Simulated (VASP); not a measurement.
# AuC63 (a cell with a defect) in VASP: single point with PBEsol

Aim: the single point of AuC63 (a cell with a defect) with PBEsol.

Everything below comes from runs of VASP 6.6.1. Logs are shortened: lines on timing, memory, paths and dates and some standing lists are left out, and cuts for length are marked.

## Step 1: The cell of the first run

The cell holds a defect, 64 atoms: a = 7.108 Å, b = 7.108 Å, c = 7.108 Å, α = 90.00°, β = 90.00°, γ = 90.00°.

## Step 2: Single point, PBEsol

Contents of INCAR:

```
PREC = Accurate
ENCUT = 520
EDIFF = 1E-6
ISMEAR = -1
SIGMA = 0.05
LREAL = Auto
LASPH = True
NELM = 120
ALGO = Normal
ISIF = 2
LWAVE = False
LCHARG = True
GGA = PS
LELF = True
LVHAR = True
NBANDS = 170
NELECT = 262.0
ISYM = 0
GGA_COMPAT = False
```

Contents of KPOINTS:

```
Automatic mesh
0
Gamma
  1 1 1
  0.25 0.25 0.25
```

Contents of POSCAR:

```
AuC63
1.0
    7.1076060000      0.0000000000      0.0000000000
    0.0000000000      7.1076060000      0.0000000000
    0.0000000000      0.0000000000      7.1076060000
C Au
63 1
Direct
    0.9998630000      0.9996630000      0.9991100000
    0.0000880000      0.9999020000      0.5002000000
    0.0006480000      0.5008040000      0.0008860000
    0.9996930000      0.4997540000      0.4985290000
    0.5010220000      0.0004560000      0.0008540000
    0.5000090000      0.9994590000      0.4985120000
    0.5001450000      0.4998400000      0.9983580000
    0.1248260000      0.1246030000      0.1243590000
    0.1186030000      0.1183530000      0.6241200000
    0.1231790000      0.6246020000      0.1216900000
    0.1236620000      0.6244700000      0.6240390000
    0.6248360000      0.1230820000      0.1218230000
    0.6247000000      0.1235610000      0.6239600000
    0.6250410000      0.6247680000      0.1237610000
    0.6633160000      0.6625170000      0.6503470000
    0.2491700000      0.2489300000      0.0003490000
    0.2384900000      0.2383040000      0.4990710000
    0.2503170000      0.7489350000      0.9977200000
    0.2465770000      0.7530830000      0.4989860000
    0.7491760000      0.2501040000      0.9977500000
    0.7534360000      0.2465140000      0.4990540000
    0.7511180000      0.7508960000      0.0010650000
    0.7612500000      0.7609030000      0.5024010000
    0.3754100000      0.3751680000      0.1230940000
    0.3378330000      0.3378390000      0.6430700000
    0.3744110000      0.8770550000      0.1213600000
    0.3767510000      0.8762110000      0.6250100000
    0.8773020000      0.3742260000      0.1213550000
    0.8765860000      0.3764560000      0.6251240000
    0.8752260000      0.8750480000      0.1248580000
    0.8816420000      0.8814360000      0.6243400000
    0.2493840000      0.9993770000      0.2480450000
    0.2489750000      0.9978210000      0.7494570000
    0.2456850000      0.5003100000      0.2450310000
    0.2435750000      0.4969370000      0.7516530000
    0.7499320000      0.9996660000      0.2485260000
    0.7511660000      0.0017690000      0.7500330000
    0.7528700000      0.4998980000      0.2466080000
    0.7592250000      0.5058760000      0.7552510000
    0.3739980000      0.1222610000      0.3739580000
    0.3735540000      0.1209340000      0.8781830000
    0.3526910000      0.6444470000      0.3512050000
    0.3775490000      0.6246130000      0.8734770000
    0.8778940000      0.1220650000      0.3731680000
    0.8743740000      0.1256640000      0.8744970000
    0.8768410000      0.6264840000      0.3752620000
    0.8807440000      0.6258850000      0.8797650000
    0.9995440000      0.2491240000      0.2480260000
    0.9981230000      0.2487160000      0.7495210000
    0.9998930000      0.7497640000      0.2484900000
    0.0019340000      0.7509610000      0.7500680000
    0.5006600000      0.2457490000      0.2452530000
    0.4971850000      0.2435400000      0.7514670000
    0.5000560000      0.7523740000      0.2466400000
    0.5062000000      0.7587370000      0.7551210000
    0.1223750000      0.3737090000      0.3739000000
    0.1211070000      0.3733580000      0.8783160000
    0.1222530000      0.8777220000      0.3731480000
    0.1258730000      0.8741580000      0.8744870000
    0.6450420000      0.3530880000      0.3515890000
    0.6249170000      0.3772940000      0.8734470000
    0.6266640000      0.8764800000      0.3753260000
    0.6261410000      0.8804700000      0.8796640000
    0.5011930000      0.5013670000      0.5213050000
```

Potentials or basis: VASP PAW PBE potentials, release 64 (C, Au).

Launch:

```sh
cat potpaw_PBE.64/C/POTCAR potpaw_PBE.64/Au/POTCAR > POTCAR
mpirun -np 1 vasp_std > vasp.out
```

OUTCAR:

```text
PREC = Accurate
   ENCUT = 520
   EDIFF = 1E-6
   ISMEAR = -1
   LREAL = Auto
   LASPH = True
   NELM = 120
   ISIF = 2
   GGA = PS
   NELECT = 262.0
   ISYM = 0

 ion  position               nearest neighbor table
   1  1.000  1.000  0.999-  30 1.54   8 1.54  45 1.54  59 1.54
   2  0.000  1.000  0.500-   9 1.48  31 1.48  44 1.52  58 1.52
   3  0.001  0.501  0.001-  47 1.50  10 1.51  28 1.52  57 1.52
   4  1.000  0.500  0.499-  46 1.53  29 1.53  56 1.53  11 1.54
   5  0.501  0.000  0.001-  63 1.50  12 1.51  26 1.52  41 1.52
   6  0.500  0.999  0.499-  62 1.53  27 1.53  40 1.53  13 1.54
[... 8 lines left out ...]
  15  0.663  0.663  0.650-  23 1.44  39 1.50  55 1.51  64 1.87
  16  0.249  0.249  0.000-   8 1.53  57 1.54  41 1.54  24 1.54
  17  0.238  0.238  0.499-  25 1.43   9 1.50  40 1.55  56 1.55  64 2.65
[... 31 lines left out ...]
  49  0.998  0.249  0.750-  45 1.53  29 1.53   9 1.54  57 1.54
  50  1.000  0.750  0.248-  46 1.53  30 1.53  58 1.54  10 1.54
  51  0.002  0.751  0.750-  59 1.52  11 1.54  47 1.54  31 1.55
  52  0.501  0.246  0.245-  60 1.49  12 1.52  24 1.55  40 1.55  64 2.67
  53  0.497  0.244  0.751-  25 1.52  41 1.53  13 1.54  61 1.57  64 2.46
  54  0.500  0.752  0.247-  42 1.50  14 1.54  26 1.54  62 1.56  64 2.64
  55  0.506  0.759  0.755-  63 1.50  15 1.51  27 1.55  43 1.57  64 2.47
  56  0.122  0.374  0.374-  48 1.53   4 1.53  17 1.55  34 1.55
  57  0.121  0.373  0.878-   3 1.52  35 1.53  16 1.54  49 1.54
  58  0.122  0.878  0.373-   2 1.52  32 1.53  19 1.54  50 1.54
  59  0.126  0.874  0.874-  51 1.52  33 1.53  18 1.53   1 1.54
  60  0.645  0.353  0.352-  52 1.49  38 1.49  21 1.51  64 1.90
  61  0.625  0.377  0.873-   7 1.53  20 1.54  39 1.57  53 1.57  64 2.80
  62  0.627  0.876  0.375-   6 1.53  36 1.53  23 1.55  54 1.56
  63  0.626  0.880  0.880-  55 1.50   5 1.50  22 1.54  37 1.54
  64  0.501  0.501  0.521-  25 1.86  15 1.87  42 1.90  60 1.90  35 2.46  53 2.46  55 2.47  39 2.48
                            19 2.55  21 2.55  23 2.61  54 2.64  17 2.65  38 2.65  52 2.67  34 2.67

IMPORTANT INFORMATION: All symmetrisations will be switched off!
NOSYMM: (Re-)initialisation of all symmetry stuff for point group C_1.

----------------------------------------------------------------------------------------

                                     Primitive cell

  volume of cell :     359.0625

  direct lattice vectors                    reciprocal lattice vectors
     7.107606000  0.000000000  0.000000000     0.140694349  0.000000000  0.000000000
     0.000000000  7.107606000  0.000000000     0.000000000  0.140694349  0.000000000
     0.000000000  0.000000000  7.107606000     0.000000000  0.000000000  0.140694349

  length of vectors
     7.107606000  7.107606000  7.107606000     0.140694349  0.140694349  0.140694349

  position of ions in fractional coordinates (direct lattice)
     0.999863000  0.999663000  0.999110000
     0.000088000  0.999902000  0.500200000
     0.000648000  0.500804000  0.000886000
     0.999693000  0.499754000  0.498529000
     0.501022000  0.000456000  0.000854000
     0.500009000  0.999459000  0.498512000
[... 56 lines left out ...]
     0.626141000  0.880470000  0.879664000
     0.501193000  0.501367000  0.521305000

  ion indices of the primitive-cell ions
   primitive index   ion index
                 1           1
                 2           2
                 3           3
                 4           4
                 5           5
                 6           6
[... 56 lines left out ...]
                63          63
                64          64

----------------------------------------------------------------------------------------

 KPOINTS: Automatic mesh

Automatic generation of k-mesh.
 Grid dimensions read from file:
 generate k-points for:    1    1    1

 Generating k-lattice:

  Cartesian coordinates                     Fractional coordinates (reciprocal lattice)
     0.140694349  0.000000000  0.000000000     1.000000000  0.000000000  0.000000000
     0.000000000  0.140694349  0.000000000     0.000000000  1.000000000  0.000000000
     0.000000000  0.000000000  0.140694349     0.000000000  0.000000000  1.000000000

  Length of vectors
     0.140694349  0.140694349  0.140694349

  Shift w.r.t. Gamma in fractional coordinates (k-lattice)
     0.250000000  0.250000000  0.250000000

 Subroutine IBZKPT returns following result:
 ===========================================

 Found      4 irreducible k-points:

 Following reciprocal coordinates:
            Coordinates               Weight
  0.250000  0.250000  0.250000      2.000000
 -0.250000  0.250000  0.250000      2.000000
 -0.250000 -0.250000  0.250000      2.000000
  0.250000 -0.250000  0.250000      2.000000
   k-points           NKPTS =      4   k-points in BZ     NKDIM =      4   number of bands    NBANDS=    170
   number of dos      NEDOS =    301   number of ions     NIONS =     64
   total plane-waves  NPLWV = 157464
   dimension x,y,z NGX =    54 NGY =   54 NGZ =   54
   dimension x,y,z NGXF=   108 NGYF=  108 NGZF=  108
   ions per type =              63   1
   NGX,Y,Z   is equivalent  to a cutoff of  12.63, 12.63, 12.63 a.u.
   NGXF,Y,Z  is equivalent  to a cutoff of  25.26, 25.26, 25.26 a.u.
 SYSTEM =  unknown system
   PREC   = accura    normal or accurate (medium, high low for compatibility)
   ISTART =      0    job   : 0-new  1-cont  2-samecut
   ICHARG =      2    charge: 1-file 2-atom 10-const
   ISPIN  =      1    spin polarized calculation?
   LNONCOLLINEAR =      F non collinear calculations
   LSORBIT =      F    spin-orbit coupling
   LASPH  =      T    aspherical Exc in radial PAW
   ENCUT  =  520.0 eV  38.22 Ry    6.18 a.u.  13.22 13.22 13.22*2*pi/ulx,y,z
   NELM   =    120;   NELMIN=  2; NELMDL= -5     # of ELM steps
   EDIFF  = 0.1E-05   stopping-criterion for ELM
   LREAL  =      T    real-space projection
   EDIFFG = 0.1E-04   stopping-criterion for IOM
   NSW    =      0    number of steps for IOM
   IBRION =     -1    ionic relax: 0-MD 1-quasi-New 2-CG
   NFREE  =      0    steps in history (QN), initial steepest desc. (CG)
   ISIF   =      2    stress and relaxation
   ISYM   =      0    0-nonsym 1-usesym 2-fastsym
   POTIM  = 0.5000    time-step for ionic-motion
   TEBEG  =    0.0;   TEEND  =   0.0 temperature during run
   PSTRESS=    0.0 pullay stress
   NELECT =     262.0000    total number of electrons
   NUPDOWN=      -1.0000    fix difference up-down
   EMIN   =  10.00;   EMAX   =-10.00  energy-range for DOS
   EFERMI =   0.00;   METHOD = LEGACY
   ISMEAR =    -1;   SIGMA  =   0.05  broadening in eV -4-tet -1-fermi 0-gaus
   EFERMI_NEDOS =   21; number of points for ismear=-14 and -15
   IALGO  =     38    algorithm
   IMIX   =      4    mixing-type and parameters
     AMIX     =   0.40;   BMIX     =  1.00
     AMIX_MAG =   1.60;   BMIX_MAG =  1.00
  volume/ion in A,a.u.               =       5.61        37.86
  Fermi-wavevector in a.u.,A,eV,Ry     =   1.473845  2.785164 29.554849  2.172220
  Thomas-Fermi vector in A             =   2.588689
   LORBIT       =      0    0 simple, 1 ext, 2 COOP (PROOUT), +10 PAW based schemes
   GGA     = PS    functional components
   LHFCALC =     F    Hartree Fock is set to
   AEXX    =    0.0000 exact exchange contribution
   IVDW    =     0    specifies the selected vdW correction
   LEPSILON=     F    determine dielectric tensor
   LRPA    =     F    only Hartree local field effects (RPA)
 non-spin polarized calculation
  energy-cutoff  :      520.00
  volume of cell :      359.06
 maximum number of plane-waves:      9651
 NGX is ok and might be reduce to    54

 number of electron     262.0000001 magnetization

 Free energy of the ion-electron system (eV)
  ---------------------------------------------------
  ext. energy  EPLUGINS =         0.00000000
  ---------------------------------------------------
  free energy    TOTEN  =      -606.94815845 eV

  energy without entropy =     -606.88816087  energy(sigma->0) =     -606.91815966

 E-fermi :  11.8318     XC(G=0): -13.6122

 val. band max:       11.7932241757   @ k =  -0.2500   0.2500   0.2500
 cond. band min:      11.8722634341   @ k =  -0.2500   0.2500   0.2500
 fundamental gap:      0.0790392585
 Fermi energy:        11.8317625457

 k-point     1 :       0.2500    0.2500    0.2500
  band No.  band energies     occupation
      1     -11.0551      2.00000
      2      -9.9767      2.00000
      3      -9.9365      2.00000
      4      -9.8017      2.00000
      5      -8.8439      2.00000
      6      -8.8135      2.00000
[... 135 lines left out ...]
    142      16.3944      0.00000
    143      16.7388      0.00000

 k-point     2 :      -0.2500    0.2500    0.2500
  band No.  band energies     occupation
      1     -11.0541      2.00000
      2      -9.9969      2.00000
      3      -9.9654      2.00000
      4      -9.7418      2.00000
      5      -8.8598      2.00000
      6      -8.8316      2.00000
[... 135 lines left out ...]
    142      16.3256      0.00000
    143      16.7596      0.00000

 k-point     3 :      -0.2500   -0.2500    0.2500
  band No.  band energies     occupation
      1     -11.0544      2.00000
      2      -9.9957      2.00000
      3      -9.9367      2.00000
      4      -9.7791      2.00000
      5      -8.8629      2.00000
      6      -8.8135      2.00000
[... 135 lines left out ...]
    142      16.3510      0.00000
    143      16.7411      0.00000

 k-point     4 :       0.2500   -0.2500    0.2500
  band No.  band energies     occupation
      1     -11.0541      2.00000
      2      -9.9972      2.00000
      3      -9.9647      2.00000
      4      -9.7422      2.00000
      5      -8.8600      2.00000
      6      -8.8310      2.00000
[... 135 lines left out ...]
    142      16.3259      0.00000
    143      16.7589      0.00000
 [bands above 143 left out]

------------------------ aborting loop because EDIFF is reached ----------------------------------------

  FORCE on cell =-STRESS in cart. coord.  units (eV):
  Direction    XX          YY          ZZ          XY          YZ          ZX
  --------------------------------------------------------------------------------------
  -------------------------------------------------------------------------------------
  Total       32.8725469     32.0442048     23.9274539      9.1521855      1.4015915      1.5674010
  in kB      146.6810129    142.9848568    106.7669985     40.8380844      6.2540594      6.9939203
  external PRESSURE =     132.1442894 kB  Pullay stress =       0.0000000 kB

 VOLUME and BASIS-vectors are now :
 -----------------------------------------------------------------------------
  energy-cutoff  :      520.00
  volume of cell :      359.06
      direct lattice vectors                 reciprocal lattice vectors
     7.107606000  0.000000000  0.000000000     0.140694349  0.000000000  0.000000000
     0.000000000  7.107606000  0.000000000     0.000000000  0.140694349  0.000000000
     0.000000000  0.000000000  7.107606000     0.000000000  0.000000000  0.140694349

 POSITION                                       TOTAL-FORCE (eV/Angst)
 -----------------------------------------------------------------------------------
      7.10663      7.10521      7.10128         0.063175      0.058268      0.062871
      0.00063      7.10691      3.55522        -0.002620     -0.008552     -0.686665
      0.00461      3.55952      0.00630         0.013807     -0.456187     -0.009628
      7.10542      3.55205      3.54335         0.100420      0.066492      0.124839
      3.56107      0.00324      0.00607        -0.457961      0.019153     -0.007344
      3.55387      7.10376      3.54323         0.062207      0.098518      0.126449
[... 56 lines left out ...]
      4.45036      6.25803      6.25231         0.354564      0.003736      0.021049
      3.56228      3.56352      3.70523         0.194843      0.177098     -0.817372
 -----------------------------------------------------------------------------------
    total drift:                               -0.044024     -0.014657     -0.015018

  FREE ENERGIE OF THE ION-ELECTRON SYSTEM (eV)
  ---------------------------------------------------
  free  energy   TOTEN  =      -606.9481584486 eV

  energy  without entropy=     -606.8881608743  energy(sigma->0) =     -606.91815966
```

It took 6.5 min on 1 thread of Intel Xeon 8481C, shared host; peak memory 0.48 GiB.

What came out:

```yaml
Free_energy: -606.9482 eV
Largest_force: 1.612 eV/Å
```

Forces in eV/Å, atoms in the order of the input:
```
C    0.063  0.058  0.063
C   -0.003 -0.009 -0.687
C    0.014 -0.456 -0.010
C    0.100  0.066  0.125
C   -0.458  0.019 -0.007
C    0.062  0.099  0.126
C    0.069  0.084  0.108
C   -0.027 -0.030 -0.042
C    0.048  0.045  0.329
C   -0.129  0.116 -0.095
C   -0.019 -0.013 -0.044
C    0.116 -0.132 -0.102
C   -0.019 -0.021 -0.041
C   -0.030 -0.028 -0.016
C   -0.325 -0.303  0.731
C    0.073  0.071 -0.001
C    0.217  0.224 -0.564
C    0.140  0.147  0.069
C   -0.103  0.179 -0.389
C    0.143  0.138  0.068
C    0.174 -0.105 -0.381
C    0.028  0.029  0.111
C   -0.199 -0.203 -0.795
C   -0.091 -0.091 -0.027
C    0.455  0.480  1.470
C    0.267 -0.115  0.067
C   -0.106 -0.069 -0.193
C   -0.112  0.258  0.067
C   -0.065 -0.105 -0.193
C   -0.028 -0.025 -0.041
C   -0.030 -0.033  0.504
C    0.050  0.026  0.045
C    0.121  0.078  0.171
C    0.159 -0.197  0.136
C   -0.081 -0.348  0.172
C    0.160  0.075  0.110
C    0.022  0.124  0.062
C    0.150 -0.207 -0.144
C   -0.189 -0.433 -0.161
C   -0.033 -0.058 -0.125
C    0.215 -0.042 -0.041
C   -0.339  0.630 -0.024
C   -0.133 -0.170 -0.022
C   -0.097  0.010  0.282
C   -0.027 -0.044 -0.043
C   -0.026 -0.180 -0.120
C    0.009  0.354  0.021
C    0.030  0.049  0.047
C    0.078  0.120  0.171
C    0.078  0.159  0.107
C    0.131  0.024  0.063
C   -0.202  0.163  0.139
C   -0.350 -0.087  0.183
C   -0.214  0.164 -0.150
C   -0.424 -0.198 -0.165
C   -0.059 -0.037 -0.124
C   -0.043  0.208 -0.044
C    0.014 -0.099  0.284
C   -0.038 -0.030 -0.046
C    0.617 -0.357 -0.055
C   -0.174 -0.126 -0.021
C   -0.182 -0.029 -0.125
C    0.355  0.004  0.021
Au   0.195  0.177 -0.817
```

Caveat: the cell carries a net charge on a neutralising background, which shifts energy and pressure; the cell is charged against a uniform background, so pressure and absolute levels hang on convention; the PAW data sets were made with another functional, which shifts forces and pressure a little; spin-orbit coupling is left out, which moves the levels of the heavy elements.
